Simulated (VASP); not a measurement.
# Ag (P6_3/mmc) in VASP: a series of runs

The runs below take Ag through single point, relaxation of cell and atoms, with r2SCAN.

Everything below comes from runs of VASP 6.6.1. Logs are shortened: lines on timing, memory, paths and dates and some standing lists are left out, and cuts for length are marked.

### 1 The cell of the first run

The structure is hexagonal, space group P6_3/mmc (No. 194). Conventional cell: a = 2.875 Å, b = 2.875 Å, c = 4.794 Å, α = 90.00°, β = 90.00°, γ = 120.00°. Ag (site symmetry -6m2) has 12 Ag at 2.87 to 2.92 Å within 3.8 Å.

This isn't the form of Ag at room conditions, which is fcc.

### 2 Single point, r2SCAN (biaxial strain in the a-b plane: -1.0 %, then relaxed in part)

The input, POSCAR:

```
Ag
1.0
    2.8746389109      0.0000000000      0.0000000000
   -1.4373194554      2.4895103235      0.0000000000
    0.0000000000      0.0000000000      4.7935294607
Ag
2
Direct
    0.3333333333      0.6666666667      0.2500000000
    0.6666666667      0.3333333333      0.7500000000
```

The input, INCAR.step1:

```
ALGO = Normal
EDIFF = 1E-4
ENCUT = 520
GGA = PE
ISMEAR = 0
LASPH = T
LCHARG = F
LREAL = F
LWAVE = T
NBANDS = 18
NELM = 100
PREC = Accurate
SIGMA = 0.1
```

The input, INCAR.step2:

```
ALGO = Normal
EDIFF = 1E-6
ENCUT = 520
ISIF = 2
ISMEAR = 0
ISTART = 1
LASPH = T
LCHARG = F
LMIXTAU = T
LREAL = F
LWAVE = F
METAGGA = R2SCAN
NBANDS = 18
NELM = 100
PREC = Accurate
SIGMA = 0.1
```

The input, KPOINTS:

```
k-points
0
Gamma
  24 24 12
```

Potentials or basis: VASP PAW PBE potentials, release 64 (Ag).

The run is started by

```sh
$ cat potpaw_PBE.64/Ag/POTCAR > POTCAR
$ cp INCAR.step1 INCAR
$ mpirun -np 1 vasp_std > vasp.out
$ cp INCAR.step2 INCAR
$ mpirun -np 1 vasp_std > vasp.out
```

OUTCAR:

```text
EDIFF = 1E-6
   ENCUT = 520
   ISIF = 2
   ISMEAR = 0
   ISTART = 1
   LASPH = T
   LREAL = F
   METAGGA = R2SCAN
   NELM = 100
   PREC = Accurate

 ion  position               nearest neighbor table
   1  0.333  0.667  0.250-   2 2.92   2 2.92   2 2.92   2 2.92   2 2.92   2 2.92
   2  0.667  0.333  0.750-   1 2.92   1 2.92   1 2.92   1 2.92   1 2.92   1 2.92

  LATTYP: Found a hexagonal cell.
 ALAT       =     2.8746389109
 C/A-ratio  =     1.6675240297

  Lattice vectors:

 A1 = (   2.8746389109,   0.0000000000,   0.0000000000)
 A2 = (  -1.4373194554,   2.4895103235,   0.0000000000)
 A3 = (   0.0000000000,   0.0000000000,   4.7935294607)

Analysis of symmetry for initial positions (statically):
=====================================================================
 Subroutine PRICEL returns:
 Original cell was already a primitive cell.

 Routine SETGRP: Setting up the symmetry group for a
 hexagonal supercell.

 Subroutine GETGRP returns: Found 24 space group operations
 (whereof 12 operations were pure point group operations)
 out of a pool of 24 trial point group operations.

The static configuration has the point symmetry D_3d.
 The point group associated with its full space group is D_6h.

Analysis of symmetry for dynamics (positions and initial velocities):
=====================================================================
 Subroutine PRICEL returns:
 Original cell was already a primitive cell.

 Routine SETGRP: Setting up the symmetry group for a
 hexagonal supercell.

 Subroutine GETGRP returns: Found 24 space group operations
 (whereof 12 operations were pure point group operations)
 out of a pool of 24 trial point group operations.

The dynamic configuration has the point symmetry D_3d.
 The point group associated with its full space group is D_6h.

 Subroutine INISYM returns: Found 24 space group operations
 (whereof 12 operations are pure point group operations),
 and found     1 'primitive' translations

----------------------------------------------------------------------------------------

                                     Primitive cell

  volume of cell :      34.3046

  direct lattice vectors                    reciprocal lattice vectors
     2.874638911  0.000000000  0.000000000     0.347869778  0.200842710  0.000000000
    -1.437319455  2.489510323  0.000000000     0.000000000  0.401685420  0.000000000
     0.000000000  0.000000000  4.793529461     0.000000000  0.000000000  0.208614552

  length of vectors
[... 82 lines left out ...]
   EDIFF  = 0.1E-05   stopping-criterion for ELM
   LREAL  =      F    real-space projection
   EDIFFG = 0.1E-04   stopping-criterion for IOM
   NSW    =      0    number of steps for IOM
   IBRION =     -1    ionic relax: 0-MD 1-quasi-New 2-CG
   NFREE  =      0    steps in history (QN), initial steepest desc. (CG)
   ISIF   =      2    stress and relaxation
   ISYM   =      2    0-nonsym 1-usesym 2-fastsym
   POTIM  = 0.5000    time-step for ionic-motion
   TEBEG  =    0.0;   TEEND  =   0.0 temperature during run
   PSTRESS=    0.0 pullay stress
   NELECT =      22.0000    total number of electrons
   NUPDOWN=      -1.0000    fix difference up-down
   EMIN   =  10.00;   EMAX   =-10.00  energy-range for DOS
   EFERMI =   0.00;   METHOD = LEGACY
   ISMEAR =     0;   SIGMA  =   0.10  broadening in eV -4-tet -1-fermi 0-gaus
   EFERMI_NEDOS =   21; number of points for ismear=-14 and -15
   IALGO  =     38    algorithm
   IMIX   =      4    mixing-type and parameters
     AMIX     =   0.40;   BMIX     =  1.00
     AMIX_MAG =   1.60;   BMIX_MAG =  1.00
  volume/ion in A,a.u.               =      17.15       115.75
  Fermi-wavevector in a.u.,A,eV,Ry     =   1.411773  2.667864 27.117810  1.993103
  Thomas-Fermi vector in A             =   2.533590
   LORBIT       =      0    0 simple, 1 ext, 2 COOP (PROOUT), +10 PAW based schemes
   METAGGA = R2SCAN    functional components
   LHFCALC =     F    Hartree Fock is set to
   AEXX    =    0.0000 exact exchange contribution
   IVDW    =     0    specifies the selected vdW correction
   LEPSILON=     F    determine dielectric tensor
   LRPA    =     F    only Hartree local field effects (RPA)
 non-spin polarized calculation
 Gauss-broadening in eV      SIGMA  =   0.10
  energy-cutoff  :      520.00
  volume of cell :       34.30
 maximum number of plane-waves:       948
 NGX is ok and might be reduce to    24

 number of electron      21.9999993 magnetization

 Free energy of the ion-electron system (eV)
  ---------------------------------------------------
  ext. energy  EPLUGINS =         0.00000000
  ---------------------------------------------------
  free energy    TOTEN  =       -42.70567348 eV

  energy without entropy =      -42.70267788  energy(sigma->0) =      -42.70417568

 E-fermi :   8.4169     XC(G=0): -12.9246

 val. band max:        8.4049071488   @ k =   0.4583   0.0417   0.0833
 cond. band min:       8.4214965681   @ k =   0.2083   0.2083   0.4167
 fundamental gap:      0.0165894193
 Fermi energy:         8.4168764697

 k-point     1 :       0.0000    0.0000    0.0000
  band No.  band energies     occupation
      1       0.4366      2.00000
      2       1.6390      2.00000
      3       3.1384      2.00000
      4       3.3136      2.00000
      5       3.3136      2.00000
      6       3.5358      2.00000
[... 481 lines left out ...]
      5       3.5161      2.00000
      6       3.7414      2.00000
[... 10 lines left out ...]
     17      19.4387      0.00000
     18      24.7553      0.00000

 [... further k-points ...]

------------------------ aborting loop because EDIFF is reached ----------------------------------------

  FORCE on cell =-STRESS in cart. coord.  units (eV):
  Direction    XX          YY          ZZ          XY          YZ          ZX
  --------------------------------------------------------------------------------------
  -------------------------------------------------------------------------------------
  Total        0.3715559      0.3715559      0.0277809      0.0000000      0.0000000      0.0000000
  in kB       17.3533002     17.3533002      1.2974894      0.0000000      0.0000000      0.0000000
  external PRESSURE =      12.0013633 kB  Pullay stress =       0.0000000 kB

 VOLUME and BASIS-vectors are now :
 -----------------------------------------------------------------------------
  energy-cutoff  :      520.00
  volume of cell :       34.30
      direct lattice vectors                 reciprocal lattice vectors
     2.874638911  0.000000000  0.000000000     0.347869778  0.200842710  0.000000000
    -1.437319455  2.489510323  0.000000000     0.000000000  0.401685420  0.000000000
     0.000000000  0.000000000  4.793529461     0.000000000  0.000000000  0.208614552

 POSITION                                       TOTAL-FORCE (eV/Angst)
 -----------------------------------------------------------------------------------
     -0.00000      1.65967      1.19838         0.000000      0.000000      0.000000
      1.43732      0.82984      3.59515        -0.000000     -0.000000      0.000000
 -----------------------------------------------------------------------------------
    total drift:                                0.000000     -0.000000      0.000000

  FREE ENERGIE OF THE ION-ELECTRON SYSTEM (eV)
  ---------------------------------------------------
  free  energy   TOTEN  =       -42.7056734804 eV

  energy  without entropy=      -42.7026778827  energy(sigma->0) =      -42.70417568
```

It took 13 min on 1 thread of Intel Xeon 8259CL, shared host; peak memory 0.34 GiB.

Results:

```yaml
Free_energy: -42.7057 eV
Pressure: 1.2 GPa
Band_gap_on_the_k_mesh: zero (bands 11 and 12 overlap by 8.07 eV)
```

Caveat: the cell differs from its parent crystal (biaxial strain in the a-b plane: -1.0 %, then relaxed in part); the PAW data sets were made with another functional, which shifts forces and pressure a little.

### 3 Single point, r2SCAN

This run uses another cell than the first one, of 17.33 Å³/atom.

The input, POSCAR:

```
Ag
1.0
    2.9036756676      0.0000000000      0.0000000000
   -1.4518378338      2.5146568925      0.0000000000
    0.0000000000      0.0000000000      4.7475395158
Ag
2
Direct
    0.3333333333      0.6666666667      0.2500000000
    0.6666666667      0.3333333333      0.7500000000
```

The input, INCAR.step1:

```
ALGO     = Normal         # electronic algorithm
EDIFF    = 1E-4           # SCF threshold, eV
ENCUT    = 520            # plane-wave cutoff, eV
GGA      = PE             # functional
ISMEAR   = 0              # smearing method
LASPH    = True           # aspherical terms in the spheres
LCHARG   = False          # write CHGCAR
LREAL    = False          # projectors in reciprocal space
LWAVE    = True           # write WAVECAR
NBANDS   = 18             # bands
NELM     = 80             # most SCF steps
PREC     = Accurate       # precision mode
SIGMA    = 0.1            # smearing width, eV
```

The input, INCAR.step2:

```
ALGO     = Normal         # electronic algorithm
EDIFF    = 1E-7           # SCF threshold, eV
ENCUT    = 520            # plane-wave cutoff, eV
ISIF     = 2              # what is computed and relaxed
ISMEAR   = 0              # smearing method
ISTART   = 1            
LASPH    = True           # aspherical terms in the spheres
LCHARG   = True           # write CHGCAR
LELF     = True           # ELF
LMIXTAU  = True         
LREAL    = False          # projectors in reciprocal space
LVHAR    = True         
LWAVE    = False          # write WAVECAR
METAGGA  = R2SCAN         # meta-GGA
NBANDS   = 18             # bands
NELM     = 80             # most SCF steps
PREC     = Accurate       # precision mode
SIGMA    = 0.1            # smearing width, eV
```

KPOINTS is that of step 2.

Potentials or basis: VASP PAW PBE potentials, release 64 (Ag).

The run is started by

```sh
$ cat potpaw_PBE.64/Ag/POTCAR > POTCAR
$ cp INCAR.step1 INCAR
$ mpirun -np 1 vasp_std > vasp.out
$ cp INCAR.step2 INCAR
$ mpirun -np 1 vasp_std > vasp.out
```

OUTCAR:

```text
EDIFF = 1E-7
   ENCUT = 520
   ISIF = 2
   ISMEAR = 0
   ISTART = 1
   LASPH = True
   LREAL = False
   METAGGA = R2SCAN
   NELM = 80
   PREC = Accurate

 ion  position               nearest neighbor table
   1  0.333  0.667  0.250-   2 2.91   2 2.91   2 2.91   2 2.91   2 2.91   2 2.91
   2  0.667  0.333  0.750-   1 2.91   1 2.91   1 2.91   1 2.91   1 2.91   1 2.91

  LATTYP: Found a hexagonal cell.
 ALAT       =     2.9036756676
 C/A-ratio  =     1.6350102626

  Lattice vectors:

 A1 = (   2.9036756676,   0.0000000000,   0.0000000000)
 A2 = (  -1.4518378338,   2.5146568925,   0.0000000000)
 A3 = (   0.0000000000,   0.0000000000,   4.7475395158)

Analysis of symmetry for initial positions (statically):
=====================================================================
 Subroutine PRICEL returns:
 Original cell was already a primitive cell.

 Routine SETGRP: Setting up the symmetry group for a
 hexagonal supercell.

 Subroutine GETGRP returns: Found 24 space group operations
[... 155 lines left out ...]
 NGX is ok and might be reduce to    24

 number of electron      22.0000006 magnetization

 Free energy of the ion-electron system (eV)
  ---------------------------------------------------
  ext. energy  EPLUGINS =         0.00000000
  ---------------------------------------------------
  free energy    TOTEN  =       -42.70881437 eV

  energy without entropy =      -42.70607782  energy(sigma->0) =      -42.70744610

 E-fermi :   8.2761     XC(G=0): -12.8524

 val. band max:        8.2522124281   @ k =   0.3333   0.1667   0.3333
 cond. band min:       8.2855394834   @ k =   0.2500  -0.0000   0.2500
 fundamental gap:      0.0333270553
 Fermi energy:         8.2761357771

 k-point     1 :       0.0000    0.0000    0.0000
  band No.  band energies     occupation
      1       0.3732      2.00000
      2       1.5790      2.00000
      3       3.1174      2.00000
      4       3.2129      2.00000
      5       3.2129      2.00000
      6       3.4477      2.00000
[... 481 lines left out ...]
      5       3.4546      2.00000
      6       3.6583      2.00000
[... 10 lines left out ...]
     17      19.0019      0.00000
     18      24.5140      0.00000

 [... further k-points ...]
[... 5 lines left out ...]
  --------------------------------------------------------------------------------------
  -------------------------------------------------------------------------------------
  Total       -0.0211062     -0.0211062      0.0593038      0.0000000      0.0000000      0.0000000
  in kB       -0.9754965     -0.9754965      2.7409284      0.0000000      0.0000000      0.0000000
  external PRESSURE =       0.2633118 kB  Pullay stress =       0.0000000 kB

 VOLUME and BASIS-vectors are now :
 -----------------------------------------------------------------------------
  energy-cutoff  :      520.00
  volume of cell :       34.67
      direct lattice vectors                 reciprocal lattice vectors
     2.903675668  0.000000000  0.000000000     0.344391080  0.198834283  0.000000000
    -1.451837834  2.514656893  0.000000000     0.000000000  0.397668566  0.000000000
     0.000000000  0.000000000  4.747539516     0.000000000  0.000000000  0.210635424

 POSITION                                       TOTAL-FORCE (eV/Angst)
 -----------------------------------------------------------------------------------
     -0.00000      1.67644      1.18688        -0.000000      0.000000      0.000000
      1.45184      0.83822      3.56065         0.000000      0.000000      0.000000
 -----------------------------------------------------------------------------------
    total drift:                               -0.000000      0.000000     -0.000000

  FREE ENERGIE OF THE ION-ELECTRON SYSTEM (eV)
  ---------------------------------------------------
  free  energy   TOTEN  =       -42.7088143720 eV

  energy  without entropy=      -42.7060778245  energy(sigma->0) =      -42.70744610
```

OUTCAR.step1:

```text
EDIFF = 1E-4
   ENCUT = 520
   GGA = PE
   ISMEAR = 0
   LASPH = True
[... 728 lines left out ...]
 -----------------------------------------------------------------------------------
     -0.00000      1.67644      1.18688        -0.000000      0.000000      0.000000
      1.45184      0.83822      3.56065         0.000000     -0.000000      0.000000
 -----------------------------------------------------------------------------------
    total drift:                               -0.000000      0.000000     -0.000000

  FREE ENERGIE OF THE ION-ELECTRON SYSTEM (eV)
  ---------------------------------------------------
  free  energy   TOTEN  =        -5.4203174748 eV

  energy  without entropy=       -5.4173854677  energy(sigma->0) =       -5.41885147
```

Wall time 17 min (1 thread of Intel Xeon 8259CL, shared host); peak memory 0.34 GiB.

What came out:

* Free energy: -42.7088 eV
* Pressure: 0.0 GPa
* Band gap on the k mesh: zero (bands 11 and 12 overlap by 7.93 eV)

Levels at points of the mesh, in eV from the Fermi level:
| k point | band 8 | band 9 | band 10 | band 11 | band 12 | band 13 | band 14 | band 15 |
| --- | --- | --- | --- | --- | --- | --- | --- | --- |
| (0.00, 0.00, 0.00) | -4.48 | -4.48 | -3.48 | -3.48 | -0.36 | 3.52 | 16.18 | 18.12 |
| (0.50, 0.00, 0.00) | -3.34 | -3.29 | -3.21 | 0.06 | 1.48 | 7.05 | 7.29 | 9.54 |
| (0.00, 0.00, 0.50) | -4.79 | -3.79 | -3.79 | -3.79 | -3.79 | 11.33 | 11.33 | 16.55 |
| (0.50, 0.00, 0.50) | -3.51 | -3.26 | -3.26 | 0.80 | 0.80 | 4.58 | 4.58 | 13.98 |

Caveat: the PAW data sets were made with another functional, which shifts forces and pressure a little.

### 4 Single point, r2SCAN (biaxial strain in the a-b plane: +1.0 %, then relaxed in part)

The input, POSCAR:

```
Ag
1.0
    2.9327124242      0.0000000000      0.0000000000
   -1.4663562121      2.5398034614      0.0000000000
    0.0000000000      0.0000000000      4.7153499301
Ag
2
Direct
    0.3333333333      0.6666666667      0.2500000000
    0.6666666667      0.3333333333      0.7500000000
```

The input, INCAR.step1:

```
SYSTEM = Ag
PREC = Accurate
ENCUT = 520
ISMEAR = 0
SIGMA = 0.1
LREAL = .FALSE.
LASPH = .TRUE.
NELM = 60
NBANDS = 18
GGA = PE
ALGO = Normal
EDIFF = 1E-4
LWAVE = .TRUE.
LCHARG = .FALSE.
```

The input, INCAR.step2:

```
SYSTEM = Ag
PREC = Accurate
ENCUT = 520
EDIFF = 1E-6
ISMEAR = 0
SIGMA = 0.1
LREAL = .FALSE.
LASPH = .TRUE.
NELM = 60
ALGO = Normal
ISIF = 2
LWAVE = .FALSE.
LCHARG = .FALSE.
METAGGA = R2SCAN
LMIXTAU = .TRUE.
NBANDS = 18
ISTART = 1
```

The input, KPOINTS:

```
Automatic mesh
0
G
  24 24 12
  0 0 0
```

The run is started by

```sh
$ cat potpaw_PBE.64/Ag/POTCAR > POTCAR
$ cp INCAR.step1 INCAR
$ mpirun -np 1 vasp_std > vasp.out
$ cp INCAR.step2 INCAR
$ mpirun -np 1 vasp_std > vasp.out
```

Run time: 13 min. Hardware: 1 thread of Intel Xeon 8259CL, shared host; peak memory 0.34 GiB.

The run converged. Its results:

- Free energy: -42.7042 eV
- Pressure: -1.2 GPa
- Band gap on the k mesh: zero (bands 11 and 12 overlap by 7.80 eV)

Stress tensor (GPa, compression positive):
```
-1.92  0.00  0.00
 0.00 -1.92  0.00
 0.00  0.00  0.13
```

Levels at points of the mesh, in eV from the Fermi level:
| k point | band 9 | band 10 | band 11 | band 12 | band 13 | band 14 |
| --- | --- | --- | --- | --- | --- | --- |
| (0.00, 0.00, 0.00) | -4.50 | -3.46 | -3.46 | -0.19 | 3.68 | 16.01 |
| (0.50, 0.00, 0.00) | -3.25 | -3.23 | 0.02 | 1.38 | 7.09 | 7.32 |
| (0.00, 0.00, 0.50) | -3.77 | -3.77 | -3.77 | -3.77 | 11.61 | 11.61 |
| (0.50, 0.00, 0.50) | -3.28 | -3.28 | 0.80 | 0.80 | 4.47 | 4.47 |

Caveat: the cell differs from its parent crystal (biaxial strain in the a-b plane: +1.0 %, then relaxed in part); the PAW data sets were made with another functional, which shifts forces and pressure a little.

(Part 1 of 2 ends here.)

The gap in the log of VASP goes by the Fermi energy; the results here count the filled bands.